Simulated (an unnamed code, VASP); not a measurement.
**Zr3O in VASP and in the unnamed code**

INCAR

```
PREC = Accurate
ENCUT = 520
EDIFF = 1E-6
ISMEAR = 0
SIGMA = 0.15
LREAL = F
LASPH = T
NELM = 60
ALGO = Normal
ISIF = 2
LWAVE = F
LCHARG = F
GGA = PS
NBANDS = 52
```

The input KPOINTS:

```
Automatic mesh
0
Gamma
  9 9 8
```

File POSCAR:

```
Zr3O
1.0
    5.4682318713      0.0000000000      0.0000000000
   -2.7341159356      4.7356277143      0.0000000000
    0.0000000000      0.0000000000      5.3769123990
Zr O
6 2
Direct
    0.3394720281      0.0000000000      0.0000000000
    0.3394720281      0.3394720281      0.5000000000
    0.0000000000      0.3394720281      0.0000000000
    0.6605279719      0.0000000000      0.5000000000
    0.6605279719      0.6605279719      0.0000000000
    0.0000000000      0.6605279719      0.5000000000
    0.3333333333      0.6666666667      0.2500000000
    0.6666666667      0.3333333333      0.7500000000
```

Input for the unnamed code:

```yaml
crystal:
  lattice:
    - [5.4682318713, 0.0, 0.0]
    - [-2.7341159356, 4.7356277143, 0.0]
    - [0.0, 0.0, 5.376912399]
  atoms:
    - { symbol: Zr, position: [0.3394720281, 0.0, 0.0] }
    - { symbol: Zr, position: [0.3394720281, 0.3394720281, 0.5] }
    - { symbol: Zr, position: [0.0, 0.3394720281, 0.0] }
    - { symbol: Zr, position: [0.6605279719, 0.0, 0.5] }
    - { symbol: Zr, position: [0.6605279719, 0.6605279719, 0.0] }
    - { symbol: Zr, position: [0.0, 0.6605279719, 0.5] }
    - { symbol: O, position: [0.3333333333, 0.6666666667, 0.25] }
    - { symbol: O, position: [0.6666666667, 0.3333333333, 0.75] }
basis:
  ecutwfc: 520.0
kpoints:
  mp_grid: { grid: [9, 9, 8] }
hamiltonian:
  xc: pbesol
  pseudopotentials: { kind: paw, paw: { folder: soft_1 } }
scf:
  occupations: { method: gaussian, width: 0.15 }
output:
  forces: true
  stress: true
  eigenvalues: true
```

Alike in both runs: task single point; functional PBEsol; k mesh 9 × 9 × 8; occupations gaussian, width 0.15 eV; no spin polarisation.

```csv
,VASP,unnamed code
version,VASP 6.6.1,unnamed code
potentials or method,"VASP PAW PBE potentials, release 64 (Zr_sv, O)","scalar-relativistic, plane waves, PAW"
plane-wave cutoff (eV),520,520
valence electrons in the cell,84,84
```

|  | VASP | unnamed code | unnamed code less VASP |
| --- | --- | --- | --- |
| gap on the k mesh at the Fermi level (eV) | none | none | - |
| pressure (GPa) | 0.3 | 0.2 | -0.14 |
| traceless stress, the component that is largest in VASP (GPa) | -5.27 | -5.28 | -0.017 |
| rms of the force components (eV/Å) | 0.026 | 0.020 | -0.0059 |

VASP's potentials were made for PBE, not for PBEsol, and the unnamed code warns of the same on its side. Atom by atom the forces differ by 0.006 eV/Å (rms over components). A gap of «none» marks a metal or a gap that the smearing closes.

How long it took:

|  | VASP | unnamed code |
| --- | --- | --- |
| wall time | not given | 11 s |
| run on | 1 core | 4 threads |
| processor | Intel Xeon 6975P-C (Granite Rapids) | Intel Xeon Platinum 8375C (Ice Lake) |
| launch command | `mpirun -np 1 vasp_std > vasp.out` | `dft run input.yaml --threads 4 --pin off --max-ram 8192MiB --backend cpu --events-out ev --progress --plain --runs-dir out` |

Each time is that of a single run on a shared host, so it is rough. A time includes anything else that the run computed. The unnamed code was a development build. These times show the scale of the cost.
